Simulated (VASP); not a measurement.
# Al (P6_3/mmc) in VASP: notebook, part 2 of 2

VASP 6.6.1. Earlier steps stand in the parts before.

## 3. Single point, PBEsol+D3(BJ)

This run uses another cell than the first one, of 14.68 Å³/atom.

File INCAR:

```
SYSTEM = Al
ALGO = Normal
EDIFF = 1E-6
ENCUT = 500
GGA = PS
GGA_COMPAT = .False.
ISIF = 2
ISMEAR = 0
IVDW = 12
LASPH = .True.
LCHARG = .False.
LREAL = .False.
LWAVE = .False.
NBANDS = 10
NELM = 120
PREC = Accurate
SIGMA = 0.1
```

File KPOINTS:

```
k-points
0
Gamma
  17 17 9
  0 0 0
```

File POSCAR:

```
Al
1.0
    2.7496754636      0.0000000000      0.0000000000
   -1.3748377318      2.3812888036      0.0000000000
    0.0000000000      0.0000000000      4.4834101720
Al
2
Direct
    0.3333333333      0.6666666667      0.2500000000
    0.6666666667      0.3333333333      0.7500000000
```

Potentials or basis: VASP PAW PBE potentials, release 64 (Al).

Command:

```sh
$ cat potpaw_PBE.64/Al/POTCAR > POTCAR
$ mpirun -np 1 vasp_std > vasp.out
```

OUTCAR:

```text
SYSTEM = Al
   EDIFF = 1E-6
   ENCUT = 500
   GGA = PS
   ISIF = 2
   ISMEAR = 0
   IVDW = 12
   LASPH = .True.
   LREAL = .False.
   NELM = 120
   PREC = Accurate
 IVDW          = 12

 ion  position               nearest neighbor table
   1  0.333  0.667  0.250-   2 2.75   2 2.75   2 2.75   2 2.75   2 2.75   2 2.75
   2  0.667  0.333  0.750-   1 2.75   1 2.75   1 2.75   1 2.75   1 2.75   1 2.75

  LATTYP: Found a hexagonal cell.
 ALAT       =     2.7496754636
 C/A-ratio  =     1.6305233950

  Lattice vectors:
[... 504 lines left out ...]

 Edisp (eV)   -0.71510

 E8    (eV) :    -0.4816

  FORCE on cell =-STRESS in cart. coord.  units (eV):
  Direction    XX          YY          ZZ          XY          YZ          ZX
  --------------------------------------------------------------------------------------
  -------------------------------------------------------------------------------------
  Total       1.21973     1.21973     1.21484    -0.00000    -0.00000     0.00000
  in kB      66.56883    66.56883    66.30198    -0.00000    -0.00000     0.00000
  external pressure =       66.48 kB  Pullay stress =        0.00 kB

 VOLUME and BASIS-vectors are now :
 -----------------------------------------------------------------------------
  energy-cutoff  :      500.00
  volume of cell :       29.36
      direct lattice vectors                 reciprocal lattice vectors
     2.749675464  0.000000000  0.000000000     0.363679283  0.209970332  0.000000000
    -1.374837732  2.381288804  0.000000000     0.000000000  0.419940663  0.000000000
     0.000000000  0.000000000  4.483410172     0.000000000  0.000000000  0.223044504

 POSITION                                       TOTAL-FORCE (eV/Angst)
 -----------------------------------------------------------------------------------
     -0.00000      1.58753      1.12085         0.000000      0.000000      0.000000
      1.37484      0.79376      3.36256        -0.000000     -0.000000      0.000000
 -----------------------------------------------------------------------------------
    total drift:                                0.000000     -0.000000      0.000000

  FREE ENERGIE OF THE ION-ELECTRON SYSTEM (eV)
  ---------------------------------------------------
  free  energy   TOTEN  =        -8.7397578639 eV

  energy  without entropy=       -8.7369576792  energy(sigma->0) =       -8.73835777
```

It took 25 s on 1 thread of Intel Xeon 8481C, shared host; peak memory 0.17 GiB.

What came out:

- Free energy: -8.7398 eV
- Pressure: 6.6 GPa
- Band gap on the k mesh: zero (bands 3 and 4 overlap by 6.69 eV)
- Dispersion energy per atom: -0.358 eV

Caveat: the cell stands under pressure; the PAW data sets were made with another functional, which shifts forces and pressure a little.

## 4. Single point, LDA

File INCAR:

```
SYSTEM = Al
ALGO = Normal
EDIFF = 1E-6
ENCUT = 500
GGA = CA
GGA_COMPAT = .False.
ISIF = 2
ISMEAR = -1
LASPH = .True.
LCHARG = .False.
LREAL = .False.
LWAVE = .False.
NBANDS = 10
NELM = 120
PREC = Accurate
SIGMA = 0.05
```

KPOINTS is that of step 3.

File POSCAR:

```
Al
1.0
    2.4007551657      0.0000000000      0.0000000000
   -1.2003775829      2.0791149617      0.0000000000
    0.0000000000      0.0000000000      3.9208871830
Al
2
Direct
    0.3333333333      0.6666666667      0.2500000000
    0.6666666667      0.3333333333      0.7500000000
```

Potentials or basis: VASP PAW LDA potentials, release 64 (Al).

Command:

```sh
$ cat potpaw_LDA.64/Al/POTCAR > POTCAR
$ mpirun -np 1 vasp_std > vasp.out
```

Run time: 16 s. Hardware: 1 thread of Intel Xeon 8481C, shared host; peak memory 0.13 GiB.

It converged, with:

* Free energy: -5.5014 eV
* Pressure: 111.7 GPa
* Band gap on the k mesh: zero (bands 3 and 4 overlap by 7.65 eV)

Levels at points of the mesh, in eV from the Fermi level:
| k point | band 1 | band 2 | band 3 | band 4 | band 5 | band 6 |
| --- | --- | --- | --- | --- | --- | --- |
| (0.00, 0.00, 0.00) | -15.12 | -6.74 | -5.20 | 14.05 | 14.05 | 15.07 |

Caveat: the cell stands under pressure.

## 5. Single point, PBEsol (16.31 Å³/atom)

This run uses another cell than the first one, of 16.31 Å³/atom.

File INCAR:

```
PREC = Accurate
ENCUT = 500
EDIFF = 1E-6
ISMEAR = -1
SIGMA = 0.05
LREAL = F
LASPH = T
NELM = 120
ALGO = Normal
ISIF = 2
LWAVE = F
LCHARG = F
GGA = PS
NBANDS = 10
GGA_COMPAT = F
```

File KPOINTS:

```
regular mesh
0
Gamma
  17 17 9
```

File POSCAR:

```
Al
1.0
    2.8501254428      0.0000000000      0.0000000000
   -1.4250627214      2.4682810374      0.0000000000
    0.0000000000      0.0000000000      4.6366134412
Al
2
Direct
    0.3333333333      0.6666666667      0.2500000000
    0.6666666667      0.3333333333      0.7500000000
```

Potentials or basis: VASP PAW PBE potentials, release 64 (Al).

Command:

```sh
$ cat potpaw_PBE.64/Al/POTCAR > POTCAR
$ mpirun -np 1 vasp_std > vasp.out
```

Wall time 15 s (1 thread of Intel Xeon 8481C, shared host); peak memory 0.17 GiB.

Results (log left out):

```yaml
Free_energy: -8.1246 eV
Pressure: 0.1 GPa
Band_gap_on_the_k_mesh: zero (bands 3 and 4 overlap by 6.40 eV)
```

Levels at points of the mesh, in eV from the Fermi level:
| k point | band 1 | band 2 | band 3 | band 4 | band 5 | band 6 | band 7 |
| --- | --- | --- | --- | --- | --- | --- | --- |
| (0.00, 0.00, 0.00) | -11.23 | -4.63 | -4.36 | 10.57 | 10.57 | 10.96 | 10.96 |

Caveat: the PAW data sets were made with another functional, which shifts forces and pressure a little.

## 6. Relaxation of shape and atoms at fixed volume, PBEsol

This run uses another cell than the first one, of 14.68 Å³/atom.

File INCAR:

```
SYSTEM = Al
  PREC = Accurate
  ENCUT = 500
  EDIFF = 1E-7
  ISMEAR = -1
  SIGMA = 0.05
  LREAL = .False.
  LASPH = .True.
  NELM = 120
  ALGO = Normal
  ISIF = 4
  LWAVE = .False.
  LCHARG = .False.
  GGA = PS
  IBRION = 2
  NSW = 50
  EDIFFG = -0.005
  GGA_COMPAT = .False.
  NELMIN = 4
```

File KPOINTS:

```
Automatic mesh
0
Gamma
  17 17 9
  0 0 0
```

File POSCAR:

```
Al
1.0
    2.7517658598      0.0000000000      0.0000000000
   -1.3758829299      2.3830991398      0.0000000000
    0.0000000000      0.0000000000      4.4766010580
Al
2
Direct
    0.3333333333      0.6666666667      0.2500000000
    0.6666666667      0.3333333333      0.7500000000
```

Potentials or basis: VASP PAW PBE potentials, release 64 (Al).

Command:

```sh
$ cat potpaw_PBE.64/Al/POTCAR > POTCAR
$ mpirun -np 1 vasp_std > vasp.out
```

Wall time 19 s (1 thread of Intel Xeon 8481C, shared host); peak memory 0.15 GiB.

Results (log left out):

- Free energy: -8.0257 eV
- Energy gained by relaxing: 0.0 meV/atom
- Ionic steps: 3
- Pressure after relaxing: 10.6 GPa
- Band gap on the k mesh: zero (bands 3 and 4 overlap by 6.69 eV)

Final structure:
```cif
data_structure
_symmetry_space_group_name_H-M 'P 1'
_symmetry_Int_Tables_number 1
_cell_length_a 2.7493
_cell_length_b 2.7493
_cell_length_c 4.4846
_cell_angle_alpha 90.000
_cell_angle_beta 90.000
_cell_angle_gamma 120.000
_cell_volume 29.36
loop_
_atom_site_label
_atom_site_type_symbol
_atom_site_fract_x
_atom_site_fract_y
_atom_site_fract_z
_atom_site_occupancy
Al1 Al 0.33333 0.66667 0.25000 1
Al2 Al 0.66667 0.33333 0.75000 1
```

Levels at points of the mesh, in eV from the Fermi level:
| k point | band 1 | band 2 | band 3 | band 4 | band 5 | band 6 |
| --- | --- | --- | --- | --- | --- | --- |
| (0.00, 0.00, 0.00) | -12.00 | -5.10 | -4.57 | 11.50 | 11.50 | 11.57 |

Caveat: the PAW data sets were made with another functional, which shifts forces and pressure a little.

## 7. The runs side by side

| task | level | potentials or basis | cell | smearing | gap on the mesh (eV) | pressure (GPa) |
| --- | --- | --- | --- | --- | --- | --- |
| relaxation of shape and atoms at fixed volume | PBEsol | VASP PAW PBE potentials, release 64 (Al) | relaxed from a = 2.404, b = 2.404, c = 3.911 Å, angles 90.0, 90.0, 120.0°, 2 atoms | fermi-dirac 0.05 eV | none | 118.5 |
| single point | PBEsol+D3(BJ) | VASP PAW PBE potentials, release 64 (Al) | a = 2.750, b = 2.750, c = 4.483 Å, angles 90.0, 90.0, 120.0°, 2 atoms | gaussian 0.1 eV | none | 6.6 |
| single point | LDA | VASP PAW LDA potentials, release 64 (Al) | a = 2.401, b = 2.401, c = 3.921 Å, angles 90.0, 90.0, 120.0°, 2 atoms | fermi-dirac 0.05 eV | none | 111.7 |
| single point | PBEsol | VASP PAW PBE potentials, release 64 (Al) | a = 2.850, b = 2.850, c = 4.637 Å, angles 90.0, 90.0, 120.0°, 2 atoms | fermi-dirac 0.05 eV | none | 0.1 |
| relaxation of shape and atoms at fixed volume | PBEsol | VASP PAW PBE potentials, release 64 (Al) | relaxed from a = 2.752, b = 2.752, c = 4.477 Å, angles 90.0, 90.0, 120.0°, 2 atoms | fermi-dirac 0.05 eV | none | 10.6 |

Alike in all rows: no spin polarisation; k mesh 17 × 17 × 9; cutoff (eV) 500.

Caveats: the PAW data sets were made with another functional, which shifts forces and pressure a little (at least some runs); the cell stands under pressure (at least some runs).

Total energies depend on the potentials used, so only differences within one code and one set of settings carry meaning.
